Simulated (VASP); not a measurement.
# H6C3O2 in VASP: a series of runs

H6C3O2 is run at these levels: PBE+D3(BJ); tasks: single point.

Program: VASP 6.6.1. These are calculated values, not measurements. Logs are shortened: lines on timing, memory, paths and dates and some standing lists are left out, and cuts for length are marked.

## (1) The cell of the first run

The cell holds a disordered packing, 33 atoms: a = 7.997 Å, b = 7.997 Å, c = 7.997 Å, α = 90.00°, β = 90.00°, γ = 90.00°.

## (2) Single point, PBE+D3(BJ)

INCAR

```
ALGO = Normal
EDIFF = 1E-6
ENCUT = 520
GGA = PE
GGA_COMPAT = False
ISIF = 2
ISMEAR = -1
IVDW = 12
LASPH = True
LCHARG = True
LELF = True
LREAL = Auto
LVHAR = True
LWAVE = False
NBANDS = 67
NELM = 120
PREC = Accurate
SIGMA = 0.05
```

KPOINTS

```
k-points
0
Gamma
  1 1 1
```

POSCAR

```
H6C3O2
1.0
    7.9973950000      0.0000000000      0.0000000000
    0.0000000000      7.9973950000      0.0000000000
    0.0000000000      0.0000000000      7.9973950000
O C H
6 9 18
Direct
    0.4417563469      0.7249485614      0.4037064569
    1.0065152465      0.8360722460      0.2683748896
    0.5916051414      0.3080253007      0.5808766480
    0.8803991800      0.1348439085      1.0040144322
    0.5879539525      0.8845630358      0.9361798436
    0.5625956952      0.2995225320      0.0013004235
    0.5804139973      0.7440422788      0.3789984114
    0.9269393346      0.7970095262      0.1578764085
    0.4541603860      0.2953711802      0.6298550966
    1.0935560892      0.0737365105      0.7901823031
    0.9039068347      0.1014080210      0.8318208617
    0.4052444577      0.6494614809      0.8969795790
    0.5694854387      0.7116942454      0.9461455887
    0.4542979308      0.1284918402      0.2199716283
    0.5227577230      0.3044741444      0.1800586316
    0.7775156785      0.2004777806      1.0197070421
    0.8506144813      0.2029035705      0.7581718797
    0.8370475636     -0.0080401181      0.7896946443
    1.1330564515      0.0881537051      0.6578142007
    1.1886120418      0.1575763108      0.8545407598
    1.1086610077     -0.0520169380      0.8196168877
    0.7046544531      0.8981924739      0.9470458818
    0.5980447383      0.6660168717      1.0779385037
    0.6614653897      0.6505243270      0.8616430725
    0.3877887737      0.5160180284      0.9095836832
    0.3008104514      0.7029914116      0.9765804990
    0.3664318194      0.6955764971      0.7825923316
    0.6036715706      0.4146975359     -0.0191187255
    0.4273266482      0.3946159968      0.1949759891
    0.6342815379      0.3427240995      0.2486184564
    0.4311028779      0.1139120926      0.3518270637
    0.3408234806      0.1088604477      0.1302424102
    0.5679974542      0.0443644462      0.1853478539
```

Potentials or basis: VASP PAW PBE potentials, release 64 (O, C, H).

Launch:

```console
> cat potpaw_PBE.64/O/POTCAR potpaw_PBE.64/C/POTCAR potpaw_PBE.64/H/POTCAR > POTCAR
> mpirun -np 1 vasp_gam > vasp.out
```

OUTCAR:

```text
EDIFF = 1E-6
   ENCUT = 520
   GGA = PE
   ISIF = 2
   ISMEAR = -1
   IVDW = 12
   LASPH = True
   LREAL = Auto
   NELM = 120
   PREC = Accurate
 IVDW          = 12

 ion  position               nearest neighbor table
   1  0.442  0.725  0.404-   7 1.14
   2  0.007  0.836  0.268-   8 1.13
   3  0.592  0.308  0.581-   9 1.17
   4  0.880  0.135  0.004-  16 0.98  11 1.42
   5  0.588  0.885  0.936-  22 0.94  13 1.39
   6  0.563  0.300  0.001-  28 0.99  15 1.47
   7  0.580  0.744  0.379-   1 1.14
   8  0.927  0.797  0.158-   2 1.13
   9  0.454  0.295  0.630-   3 1.17
  10  0.094  0.074  0.790-  21 1.04  19 1.11  20 1.14  11 1.57
  11  0.904  0.101  0.832-  18 1.08  17 1.09   4 1.42  10 1.57
  12  0.405  0.649  0.897-  27 1.03  25 1.08  26 1.13  13 1.46
  13  0.569  0.712  0.946-  24 1.11  23 1.14   5 1.39  12 1.46
  14  0.454  0.128  0.220-  31 1.08  33 1.16  32 1.17  15 1.54
  15  0.523  0.304  0.180-  29 1.06  30 1.09   6 1.47  14 1.54
  16  0.778  0.200  0.020-   4 0.98
  17  0.851  0.203  0.758-  11 1.09
  18  0.837  0.992  0.790-  11 1.08
  19  0.133  0.088  0.658-  10 1.11
  20  0.189  0.158  0.855-  10 1.14
  21  0.109  0.948  0.820-  10 1.04
[... 10 lines left out ...]
  32  0.341  0.109  0.130-  14 1.17
  33  0.568  0.044  0.185-  14 1.16

  LATTYP: Found a simple cubic cell.
 ALAT       =     7.9973950000

  Lattice vectors:

 A1 = (   7.9973950000,   0.0000000000,   0.0000000000)
 A2 = (   0.0000000000,   7.9973950000,   0.0000000000)
 A3 = (   0.0000000000,   0.0000000000,   7.9973950000)

Analysis of symmetry for initial positions (statically):
=====================================================================
 Subroutine PRICEL returns:
 Original cell was already a primitive cell.

 Routine SETGRP: Setting up the symmetry group for a
 simple cubic supercell.

 Subroutine GETGRP returns: Found  1 space group operations
 (whereof  1 operations were pure point group operations)
 out of a pool of 48 trial point group operations.

The static configuration has the point symmetry C_1 .

Analysis of symmetry for dynamics (positions and initial velocities):
=====================================================================
 Subroutine PRICEL returns:
 Original cell was already a primitive cell.

 Routine SETGRP: Setting up the symmetry group for a
 simple cubic supercell.

 Subroutine GETGRP returns: Found  1 space group operations
 (whereof  1 operations were pure point group operations)
 out of a pool of 48 trial point group operations.

The dynamic configuration has the point symmetry C_1 .

 Subroutine INISYM returns: Found  1 space group operations
 (whereof  1 operations are pure point group operations),
 and found     1 'primitive' translations

----------------------------------------------------------------------------------------

                                     Primitive cell

  volume of cell :     511.5000

  direct lattice vectors                    reciprocal lattice vectors
     7.997395000  0.000000000  0.000000000     0.125040716  0.000000000  0.000000000
     0.000000000  7.997395000  0.000000000     0.000000000  0.125040716  0.000000000
     0.000000000  0.000000000  7.997395000     0.000000000  0.000000000  0.125040716

  length of vectors
     7.997395000  7.997395000  7.997395000     0.125040716  0.125040716  0.125040716

  position of ions in fractional coordinates (direct lattice)
     0.441756347  0.724948561  0.403706457
     0.006515247  0.836072246  0.268374890
     0.591605141  0.308025301  0.580876648
     0.880399180  0.134843909  0.004014432
     0.587953953  0.884563036  0.936179844
     0.562595695  0.299522532  0.001300423
[... 25 lines left out ...]
     0.340823481  0.108860448  0.130242410
     0.567997454  0.044364446  0.185347854

  ion indices of the primitive-cell ions
   primitive index   ion index
                 1           1
                 2           2
                 3           3
                 4           4
                 5           5
                 6           6
[... 25 lines left out ...]
                32          32
                33          33

----------------------------------------------------------------------------------------

 KPOINTS: k-points

Automatic generation of k-mesh.
 Grid dimensions read from file:
 generate k-points for:    1    1    1

 Generating k-lattice:

  Cartesian coordinates                     Fractional coordinates (reciprocal lattice)
     0.125040716  0.000000000  0.000000000     1.000000000  0.000000000  0.000000000
     0.000000000  0.125040716  0.000000000     0.000000000  1.000000000  0.000000000
     0.000000000  0.000000000  0.125040716     0.000000000  0.000000000  1.000000000

  Length of vectors
     0.125040716  0.125040716  0.125040716

  Shift w.r.t. Gamma in fractional coordinates (k-lattice)
     0.000000000  0.000000000  0.000000000

 Subroutine IBZKPT returns following result:
 ===========================================

 Found      1 irreducible k-points:

 Following reciprocal coordinates:
            Coordinates               Weight
  0.000000  0.000000  0.000000      1.000000
   k-points           NKPTS =      1   k-points in BZ     NKDIM =      1   number of bands    NBANDS=     67
   number of dos      NEDOS =    301   number of ions     NIONS =     33
   total plane-waves  NPLWV = 216000
   dimension x,y,z NGX =    60 NGY =   60 NGZ =   60
   dimension x,y,z NGXF=   120 NGYF=  120 NGZF=  120
   ions per type =               6   9  18
   NGX,Y,Z   is equivalent  to a cutoff of  12.47, 12.47, 12.47 a.u.
   NGXF,Y,Z  is equivalent  to a cutoff of  24.95, 24.95, 24.95 a.u.
 SYSTEM =  unknown system
   PREC   = accura    normal or accurate (medium, high low for compatibility)
   ISTART =      0    job   : 0-new  1-cont  2-samecut
   ICHARG =      2    charge: 1-file 2-atom 10-const
   ISPIN  =      1    spin polarized calculation?
   LNONCOLLINEAR =      F non collinear calculations
   LSORBIT =      F    spin-orbit coupling
   LASPH  =      T    aspherical Exc in radial PAW
   ENCUT  =  520.0 eV  38.22 Ry    6.18 a.u.  14.87 14.87 14.87*2*pi/ulx,y,z
   NELM   =    120;   NELMIN=  2; NELMDL= -5     # of ELM steps
   EDIFF  = 0.1E-05   stopping-criterion for ELM
   LREAL  =      T    real-space projection
   EDIFFG = 0.1E-04   stopping-criterion for IOM
   NSW    =      0    number of steps for IOM
   IBRION =     -1    ionic relax: 0-MD 1-quasi-New 2-CG
   NFREE  =      0    steps in history (QN), initial steepest desc. (CG)
   ISIF   =      2    stress and relaxation
   ISYM   =      2    0-nonsym 1-usesym 2-fastsym
   POTIM  = 0.5000    time-step for ionic-motion
   TEBEG  =    0.0;   TEEND  =   0.0 temperature during run
   PSTRESS=    0.0 pullay stress
   NELECT =      90.0000    total number of electrons
   NUPDOWN=      -1.0000    fix difference up-down
   EMIN   =  10.00;   EMAX   =-10.00  energy-range for DOS
   EFERMI =   0.00;   METHOD = LEGACY
   ISMEAR =    -1;   SIGMA  =   0.05  broadening in eV -4-tet -1-fermi 0-gaus
   EFERMI_NEDOS =   21; number of points for ismear=-14 and -15
   IALGO  =     38    algorithm
   IMIX   =      4    mixing-type and parameters
     AMIX     =   0.40;   BMIX     =  1.00
     AMIX_MAG =   1.60;   BMIX_MAG =  1.00
  volume/ion in A,a.u.               =      15.50       104.60
  Fermi-wavevector in a.u.,A,eV,Ry     =   0.917361  1.733562 11.450009  0.841552
  Thomas-Fermi vector in A             =   2.042322
   LORBIT       =      0    0 simple, 1 ext, 2 COOP (PROOUT), +10 PAW based schemes
   GGA     = PE    functional components
   LHFCALC =     F    Hartree Fock is set to
   AEXX    =    0.0000 exact exchange contribution
   IVDW    =    12    specifies the selected vdW correction
   LEPSILON=     F    determine dielectric tensor
   LRPA    =     F    only Hartree local field effects (RPA)
 non-spin polarized calculation
  energy-cutoff  :      520.00
  volume of cell :      511.50
 maximum number of plane-waves:      6903
 NGX is ok and might be reduce to    60

 number of electron      89.9999993 magnetization

 Free energy of the ion-electron system (eV)
  ---------------------------------------------------
  ext. energy  EPLUGINS =         0.00000000
  ---------------------------------------------------
  free energy    TOTEN  =      -184.10790497 eV

  energy without entropy =     -184.10790497  energy(sigma->0) =     -184.10790497

 E-fermi :  -2.0690     XC(G=0):  -5.6924

 val. band max:       -3.3504398860   @ k =   0.0000   0.0000   0.0000
 cond. band min:       0.2399783498   @ k =   0.0000   0.0000   0.0000
 fundamental gap:      3.5904182358
 Fermi energy:        -2.0690064347

 k-point     1 :       0.0000    0.0000    0.0000
  band No.  band energies     occupation
      1     -26.7325      2.00000
      2     -26.4226      2.00000
      3     -26.1588      2.00000
      4     -23.4549      2.00000
      5     -23.2336      2.00000
      6     -22.5455      2.00000
[... 49 lines left out ...]
     56       3.5197      0.00000
     57       3.7785      0.00000
 [bands above 57 left out]

------------------------ aborting loop because EDIFF is reached ----------------------------------------

 Edisp (eV)   -1.22459

 E8    (eV) :    -0.2889

  FORCE on cell =-STRESS in cart. coord.  units (eV):
  Direction    XX          YY          ZZ          XY          YZ          ZX
  --------------------------------------------------------------------------------------
  -------------------------------------------------------------------------------------
  Total      -2.38245     4.74887     2.71625    -1.13486    -1.24935     2.44268
  in kB      -7.46259    14.87495     8.50815    -3.55475    -3.91335     7.65122
  external pressure =        5.31 kB  Pullay stress =        0.00 kB

 VOLUME and BASIS-vectors are now :
 -----------------------------------------------------------------------------
  energy-cutoff  :      520.00
  volume of cell :      511.50
      direct lattice vectors                 reciprocal lattice vectors
     7.997395000  0.000000000  0.000000000     0.125040716  0.000000000  0.000000000
     0.000000000  7.997395000  0.000000000     0.000000000  0.125040716  0.000000000
     0.000000000  0.000000000  7.997395000     0.000000000  0.000000000  0.125040716

 POSITION                                       TOTAL-FORCE (eV/Angst)
 -----------------------------------------------------------------------------------
      3.53290      5.79770      3.22860        -0.832876     -0.116377      0.179069
      0.05210      6.68640      2.14630         0.689917      0.292966      0.944550
      4.73130      2.46340      4.64550        -2.469848     -0.161835      0.979879
      7.04090      1.07840      0.03211         0.254976     -0.218663      0.686733
      4.70210      7.07420      7.48700        -1.552252      0.173935     -0.305208
      4.49930      2.39540      0.01040         0.853874      0.952656      0.241920
[... 25 lines left out ...]
      2.72570      0.87060      1.04160         1.456754     -0.164888      1.435612
      4.54250      0.35480      1.48230        -1.825401      0.501210      0.308477
 -----------------------------------------------------------------------------------
    total drift:                                0.023194     -0.013844     -0.017954

  FREE ENERGIE OF THE ION-ELECTRON SYSTEM (eV)
  ---------------------------------------------------
  free  energy   TOTEN  =      -185.3324947203 eV

  energy  without entropy=     -185.3324947203  energy(sigma->0) =     -185.33249472
```

Run time: 2.1 min. Hardware: 1 thread of Intel Xeon 8259CL, shared host; peak memory 0.46 GiB.

What came out:

- Free energy: -185.3325 eV
- Pressure: 0.5 GPa
- Largest force: 3.500 eV/Å
- Band gap on the k mesh: 3.59 eV
- Dispersion energy per atom: -0.037 eV

Forces in eV/Å, atoms in the order of the input:
```
O   -0.833 -0.116  0.179
O    0.690  0.293  0.945
O   -2.470 -0.162  0.980
O    0.255 -0.219  0.687
O   -1.552  0.174 -0.305
O    0.854  0.953  0.242
C    0.765  0.074 -0.084
C   -0.606 -0.246 -0.949
C    2.504  0.243 -0.891
C   -0.169  2.108 -0.134
C    1.358  1.323 -0.873
C   -2.572  0.567  2.304
C    1.297 -1.535  0.834
C    1.426  0.080 -2.053
C   -0.195 -1.613 -0.644
H   -0.145 -0.184 -0.382
H   -0.028  0.426 -0.232
H   -0.326 -0.787 -0.160
H   -0.785 -0.042  0.099
H   -1.109 -0.692  0.026
H    1.076 -1.990  0.687
H    1.618  0.840  0.328
H    0.042  0.213 -0.596
H    0.254 -0.023  0.138
H    0.179 -0.469 -0.298
H    0.762 -0.213  0.038
H   -0.341  0.414 -2.587
H   -0.163 -0.688 -0.282
H   -1.067  1.209  0.420
H    0.206 -0.150  0.386
H   -0.556 -0.123  0.433
H    1.457 -0.165  1.436
H   -1.825  0.501  0.308
```

Stress tensor (GPa, compression positive):
```
-0.75 -0.36  0.77
-0.36  1.49 -0.39
 0.77 -0.39  0.85
```

Caveat: the k points lie up to 0.79 Å⁻¹ apart.

## (3) Single point, PBE+D3(BJ)

INCAR

```
  ALGO = Normal
  EDIFF = 1E-6
  ENCUT = 520
  GGA = PE
  GGA_COMPAT = F
  ISIF = 2
  ISMEAR = -1
  IVDW = 12
  LASPH = T
  LCHARG = F
  LREAL = Auto
  LWAVE = F
  NBANDS = 67
  NELM = 120
  PREC = Accurate
  SIGMA = 0.05
```

KPOINTS is that of step 2.

POSCAR

```
H6C3O2
1.0
    7.9973950000      0.0000000000      0.0000000000
    0.0000000000      7.9973950000      0.0000000000
    0.0000000000      0.0000000000      7.9973950000
O C H
6 9 18
Direct
    0.4305151865      0.6757950558      0.3945284683
    1.0531554337      0.8084757599      0.2386652154
    0.5852155608      0.3687950889      0.5670096325
    0.8774357150      0.0985570927      0.9862336423
    0.5807015910      0.8766604626      0.8995179055
    0.6118242253      0.3063747633     -0.0136919584
    0.5545555772      0.7250485939      0.3418363104
    0.9368550634      0.7784159717      0.1632031430
    0.4585743233      0.3362219823      0.6215273849
    1.0752376243      0.1015955821      0.7804791435
    0.8930282923      0.1090855210      0.8120144122
    0.3829747061      0.6699931665      0.8711711751
    0.5489912653      0.7069176901      0.9358922499
    0.4479458624      0.1799460949      0.1941507203
    0.5317856627      0.3458376134      0.1475730535
    0.7781283781      0.1532248939      1.0106665983
    0.8206547257      0.2121065672      0.7510195507
    0.8312081622     -0.0116913070      0.7627983862
    1.1266668709      0.0537925162      0.6574390786
    1.1339442406      0.2202092056      0.8098261997
    1.1291551812      0.0136544462      0.8644689927
    0.6547757113      0.9225253973      0.9780934917
    0.5677848850      0.6796338058      1.0641715209
    0.6309929671      0.6136998360      0.8752349984
    0.3477007200      0.5363871611      0.8865136710
    0.2710007446      0.7536454058      0.9264391718
    0.3745719700      0.6869861999      0.7326885817
    0.6665545468      0.4095708665     -0.0655088313
    0.4551231995      0.4571113469      0.1386451463
    0.6376576373      0.3787108177      0.2311502683
    0.3976294781      0.1933879720      0.3220423650
    0.3305951500      0.1343062335      0.1195014126
    0.5532176415      0.0852027441      0.2052418319
```

Potentials or basis: VASP PAW PBE potentials, release 64 (O, C, H).

Launch:

```console
> cat potpaw_PBE.64/O/POTCAR potpaw_PBE.64/C/POTCAR potpaw_PBE.64/H/POTCAR > POTCAR
> mpirun -np 1 vasp_gam > vasp.out
```

It took 2.1 min on 1 thread of Intel Xeon 8259CL, shared host; peak memory 0.45 GiB.

Results (log left out):

```yaml
Free_energy: -185.1860 eV
Pressure: 0.7 GPa
Largest_force: 4.003 eV/Å
Band_gap_on_the_k_mesh: 3.34 eV
Dispersion_energy_per_atom: -0.037 eV
```

Forces in eV/Å, atoms in the order of the input:
```
O    0.290  0.210 -0.130
O    0.909  0.275  0.611
O    1.369  0.307 -0.466
O    1.832 -0.810  0.643
O   -0.797 -0.615 -1.348
O    0.311  1.652 -0.830
C   -0.359  0.003  0.343
C   -0.890 -0.300 -0.642
C   -1.322 -0.392  0.560
C    1.376  0.167 -1.706
C   -1.113 -2.413 -1.763
C   -3.984  0.051 -0.386
C    0.342  0.443 -0.888
C   -0.652 -0.272  0.687
C    1.031 -1.129 -0.933
H   -2.583  1.689  0.910
H    0.538 -0.091  0.490
H    0.485  1.088 -0.080
H   -0.901  0.694  0.439
H    0.340  0.477 -0.078
H    0.338 -0.800  1.004
H    1.520  0.664  1.227
H   -0.110 -0.014  1.550
H    0.804  0.373 -0.532
H    0.060  0.325  0.227
H    1.938 -1.289 -0.671
H    0.233  0.224  0.511
H   -0.822 -1.323  0.996
H   -0.688  0.002 -0.173
H   -0.415 -0.263  0.327
H    0.083 -0.062  0.022
H    1.973  0.727  0.419
H   -1.137  0.399 -0.342
```

Stress tensor (GPa, compression positive):
```
 1.07  0.16 -0.10
 0.16 -0.70 -0.11
-0.10 -0.11  1.62
```

Levels at points of the mesh, in eV from the valence-band top:
| k point | band 43 | band 44 | band 45 | band 46 | band 47 | band 48 |
| --- | --- | --- | --- | --- | --- | --- |
| (0.00, 0.00, 0.00) | -0.97 | -0.52 | 0.00 | 3.34 | 3.47 | 3.82 |

Caveat: the k points lie up to 0.79 Å⁻¹ apart.
